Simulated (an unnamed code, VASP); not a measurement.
## HgPt3: VASP beside the unnamed code

```
Hg Pt
1.0
     3.97269    0.00000    0.00000
     0.00000    3.97269    0.00000
     0.00000    0.00000    3.97269
Hg Pt
1 3
Direct
  0.00000 0.00000 0.00000
  0.00000 0.50000 0.50000
  0.50000 0.50000 0.00000
  0.50000 0.00000 0.50000
```

Alike in both runs: functional LDA; k mesh 10 × 10 × 10; occupations gaussian, width 0.1 eV; no spin polarisation.

The unnamed code relaxed the structure, and its values are those at the end. VASP's run is a single point on that final structure, the one shown.

```csv
,VASP,unnamed code
version,VASP 6.6.1,unnamed code
potentials or method,"VASP PAW LDA potentials, release 64 (Hg_sv_GW, Pt_sv_GW)","scalar-relativistic, plane waves, PAW"
plane-wave cutoff (eV),570,420
valence electrons in the cell,74,74
```

```tsv
	VASP	unnamed code	unnamed code less VASP
gap on the k mesh at the Fermi level (eV)	none	none	-
pressure (GPa)	-0.2	0.0	+0.16
```

LDA's correlation is that of Perdew and Zunger in VASP and of Perdew and Wang (1992) in the unnamed code. A gap of «none» marks a metal or a gap that the smearing closes.

Neither program's run includes spin-orbit coupling.
